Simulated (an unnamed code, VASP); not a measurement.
**Al3N in VASP and in the unnamed code**

```
Al N
1.0
     2.85676    0.00000    0.00000
     0.00000    2.85676    0.00000
     0.00000    0.00000   21.17470
Al N
3 1
Direct
  0.50000 0.50000 0.18890
  0.00000 0.00000 0.28736
  0.50000 0.50000 0.38606
  0.50000 0.66667 0.55938
```

Alike in both runs: task single point; functional PBE; k mesh 9 × 9 × 1; occupations gaussian, width 0.1 eV; collinear spin.

|  | VASP | unnamed code |
| --- | --- | --- |
| version | VASP 6.6.1 | unnamed code |
| potentials or method | VASP PAW PBE potentials, release 64 (Al, N) | scalar-relativistic, plane waves, PAW |
| plane-wave cutoff (eV) | 520 | 420 |
| valence electrons in the cell | 14 | 14 |

The unnamed code gave:

- gap on the k mesh at the Fermi level (eV): none
- rms of the force components (eV/Å): 0.081
- net moment per atom (μB): 0.73
- size of the moment on the site where the two differ most (μB): 2.67
- work function, face that differs most (eV): 5.89

Problem. Which values does VASP return?

Solution. gap on the k mesh at the Fermi level (eV): none; rms of the force components (eV/Å): 0.081; net moment per atom (μB): 0.73; size of the moment on the site where the two differ most (μB): 1.93; work function, face that differs most (eV): 5.89.

Site moments also hang on the region over which each program counts them. Atom by atom the forces differ by 0.000 eV/Å (rms over components). A gap of «none» marks a metal or a gap that the smearing closes.

How long it took:

- unnamed code: 21 s of wall time on 1 thread of an Arm Neoverse V1, started by `dft run input.yaml --threads 1 --pin off --max-ram 3072MiB --backend cpu --events-out ev --progress --plain --runs-dir out`.

Each time is that of a single run on a shared host, so it is rough. A run may also have computed things that aren't shown. The unnamed code was a development build. These times show the scale of the cost.
